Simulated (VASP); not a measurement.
# Sr2B4Ir3 (a cell with a defect) in VASP: a series of runs, part 2 of 2

VASP 6.6.1. Earlier steps stand in the parts before.

### 4 Single point, PBE

INCAR

```
SYSTEM = Sr2B4Ir3
  PREC = Accurate
  ENCUT = 420
  EDIFF = 1E-6
  ISMEAR = -1
  SIGMA = 0.05
  LREAL = .False.
  LASPH = .True.
  NELM = 120
  ALGO = Normal
  ISIF = 2
  LWAVE = .False.
  LCHARG = .False.
  GGA = PE
  NBANDS = 40
  GGA_COMPAT = .False.
```

KPOINTS

```
regular mesh
0
Gamma
  3 3 3
  0 0 0
```

POSCAR

```
Sr2B4Ir3
1.0
    0.0000000000      4.7544880000      3.0471390000
    0.0000000000     -4.7544880000      3.0471390000
    5.4213490000      0.0000000000     -3.0471390000
Sr B Ir
2 4 3
Direct
   -0.0050727770     -0.0075212005     -0.0120104793
    0.7460415517      0.2438995755      0.4901637950
    0.3296342764      0.6457522264      0.0021614546
    0.6745604769      0.3536312832      0.0022579251
    0.4592262063      0.5367924974      0.4995651451
    0.0422086213      0.9598521194      0.4994906249
    0.3721966301      0.3698087810      0.7425423082
    0.6297326071      0.6273485438      0.2576676027
    0.2033908509      0.7010122562      0.4054468731
```

Potentials or basis: VASP PAW PBE potentials, release 64 (Sr_sv, B, Ir).

Started as:

```
$ cat potpaw_PBE.64/Sr_sv/POTCAR potpaw_PBE.64/B/POTCAR potpaw_PBE.64/Ir/POTCAR > POTCAR
$ mpirun -np 1 vasp_std > vasp.out
```

OUTCAR:

```text
SYSTEM = Sr2B4Ir3
   PREC = Accurate
   ENCUT = 420
   EDIFF = 1E-6
   ISMEAR = -1
   LREAL = .False.
   LASPH = .True.
   NELM = 120
   ISIF = 2
   GGA = PE

 ion  position               nearest neighbor table
   1  0.995  0.992  0.988-   5 3.08   6 3.08   6 3.18   5 3.18   3 3.24   4 3.24   7 3.32   7 3.33
                             4 3.33   3 3.33   8 3.38   8 3.38   3 3.48   4 3.48   9 3.62   9 3.62
   2  0.746  0.244  0.490-   5 2.76   6 2.76   9 3.08   9 3.08   8 3.09   8 3.09   7 3.14   7 3.14
                             4 3.21   3 3.21   3 3.25   4 3.25   5 3.64   6 3.64   6 3.65   1 3.90
   3  0.330  0.646  0.002-   8 2.05   7 2.07   9 2.76   2 3.21   1 3.24   2 3.25   1 3.33   1 3.48

   4  0.675  0.354  0.002-   8 2.05   7 2.07   9 2.76   2 3.21   1 3.24   2 3.25   1 3.33   1 3.48

   5  0.459  0.537  0.500-   7 2.04   8 2.05   9 2.06   2 2.76   1 3.08   1 3.18   2 3.64
   6  0.042  0.960  0.499-   7 2.04   8 2.05   9 2.06   2 2.76   1 3.08   1 3.18   2 3.64   2 3.65

   7  0.372  0.370  0.743-   5 2.04   6 2.04   3 2.07   4 2.07   8 2.79   2 3.14   2 3.14   1 3.32
                             1 3.33   9 3.36   9 3.36   1 4.09
[... 205 lines left out ...]
      4     -12.7251      2.00000
      5     -12.6890      2.00000
      6     -12.1097      2.00000
[... 591 lines left out ...]
     39       8.7565      0.00000
     40       9.2024      0.00000

------------------------ aborting loop because EDIFF is reached ----------------------------------------

  FORCE on cell =-STRESS in cart. coord.  units (eV):
  Direction    XX          YY          ZZ          XY          YZ          ZX
  --------------------------------------------------------------------------------------
  -------------------------------------------------------------------------------------
  Total       -5.4797873      3.6949758      1.8530755     -0.0065842     -1.9958541     -0.0108832
  in kB      -55.8908742     37.6867599     18.9003707     -0.0671554    -20.3566350     -0.1110025
  external PRESSURE =       0.2320854 kB  Pullay stress =       0.0000000 kB

 VOLUME and BASIS-vectors are now :
 -----------------------------------------------------------------------------
  energy-cutoff  :      420.00
  volume of cell :      157.08
      direct lattice vectors                 reciprocal lattice vectors
     0.000000000  4.754488000  3.047139000     0.092227968  0.105163795  0.164088346
     0.000000000 -4.754488000  3.047139000     0.092227968 -0.105163795  0.164088346
     5.421349000  0.000000000 -3.047139000     0.184455935  0.000000000  0.000000000

 POSITION                                       TOTAL-FORCE (eV/Angst)
 -----------------------------------------------------------------------------------
      5.35624      0.01164      3.04536         0.017100     -0.000640      0.001335
      2.65735      2.38743      1.52289         0.114423      0.014853     -0.013776
      0.01172     -1.50298      2.96555         0.492684     -0.056642     -0.464747
      0.01224      1.52585      3.12616         0.495128      0.054699      0.465920
      2.70832     -0.36879      1.51276         0.429185     -0.290812     -0.059691
      2.70791     -4.36292      1.53140         0.429990      0.287294      0.058766
      4.02558      0.01135     -0.00164         0.401203      0.002089      0.002286
      1.39691      0.01134      3.04535         0.457311     -0.010755      0.000116
      2.19807     -2.36594      1.52039        -2.837024     -0.000086      0.009791
 -----------------------------------------------------------------------------------
    total drift:                                0.000288      0.000020     -0.000031

  FREE ENERGIE OF THE ION-ELECTRON SYSTEM (eV)
  ---------------------------------------------------
  free  energy   TOTEN  =       -57.0582053514 eV

  energy  without entropy=      -57.0141368091  energy(sigma->0) =      -57.03617108
```

OSZICAR:

```text
N       E                     dE             d eps       ncg     rms          rms(c)
DAV:   1     0.403887530308E+03    0.40389E+03   -0.23105E+04  1120   0.116E+03
DAV:   2    -0.203127168117E+02   -0.42420E+03   -0.39858E+03  1120   0.339E+02
DAV:   3    -0.606851457575E+02   -0.40372E+02   -0.38590E+02  1696   0.923E+01
DAV:   4    -0.627331861603E+02   -0.20480E+01   -0.20378E+01  1672   0.205E+01
DAV:   5    -0.627974707036E+02   -0.64285E-01   -0.64242E-01  1664   0.286E+00    0.461E+01
DAV:   6    -0.591761401425E+02    0.36213E+01   -0.44775E+01  1680   0.392E+01    0.158E+01
DAV:   7    -0.575405846324E+02    0.16356E+01   -0.16791E+01  1680   0.263E+01    0.151E+01
DAV:   8    -0.573572175356E+02    0.18337E+00   -0.48764E+00  1664   0.136E+01    0.715E+00
DAV:   9    -0.570658039442E+02    0.29141E+00   -0.15564E+00  1856   0.107E+01    0.271E+00
DAV:  10    -0.570593122783E+02    0.64917E-02   -0.12578E-01  1432   0.228E+00    0.102E+00
DAV:  11    -0.570584523941E+02    0.85988E-03   -0.18949E-02  1704   0.101E+00    0.326E-01
DAV:  12    -0.570581514231E+02    0.30097E-03   -0.42927E-03  1768   0.596E-01    0.137E-01
DAV:  13    -0.570581752615E+02   -0.23838E-04   -0.55799E-04  1608   0.189E-01    0.612E-02
DAV:  14    -0.570582025391E+02   -0.27278E-04   -0.12848E-04  1416   0.541E-02    0.156E-02
DAV:  15    -0.570582049012E+02   -0.23621E-05   -0.17614E-05  1464   0.337E-02    0.595E-03
DAV:  16    -0.570582053514E+02   -0.45025E-06   -0.23052E-06  1064   0.123E-02
   1 F= -.57058205E+02 E0= -.57036171E+02  d E =-.440685E-01
```

Run time: 1.7 min. Hardware: 1 thread of Intel Xeon 8481C, shared host; peak memory 0.27 GiB.

What came out:

* Free energy: -57.0582 eV
* Pressure: 0.0 GPa
* Largest force: 2.837 eV/Å
* Band gap on the k mesh: zero (an odd number of electrons rules out a gap without spin polarisation)

Forces in eV/Å, atoms in the order of the input:
```
Sr   0.017 -0.001  0.001
Sr   0.114  0.015 -0.014
B    0.493 -0.057 -0.465
B    0.495  0.055  0.466
B    0.429 -0.291 -0.060
B    0.430  0.287  0.059
Ir   0.401  0.002  0.002
Ir   0.457 -0.011  0.000
Ir  -2.837  0.000  0.010
```

Caveat: the k points lie up to 0.45 Å⁻¹ apart, too coarse for converged energies and pressures of a metal; spin-orbit coupling is left out, which moves the levels of the heavy elements; an odd number of electrons without spin polarisation forces a metal; a magnetic or distorted state may lie lower.

### 5 Summary

| cell | gap on the mesh (eV) | pressure (GPa) | largest force (eV/Å) |
| --- | --- | --- | --- |
| as given, atomic positions A | none | 0.0 | 2.85 |
| as given, atomic positions B | none | -0.9 | 0.07 |
| as given, atomic positions C | none | 0.0 | 2.84 |

Alike in all rows: task single point; level PBE; potentials or basis VASP PAW PBE potentials, release 64 (Sr_sv, B, Ir); no spin polarisation; k mesh 3 × 3 × 3; cutoff (eV) 420; smearing fermi-dirac 0.05 eV.

Caveats: all runs use coarse meshes; spin-orbit coupling is left out, which moves the levels of the heavy elements; an odd number of electrons without spin polarisation forces a metal; a magnetic or distorted state may lie lower.

Total energies depend on the potentials used, so only differences within one code and one set of settings carry meaning.
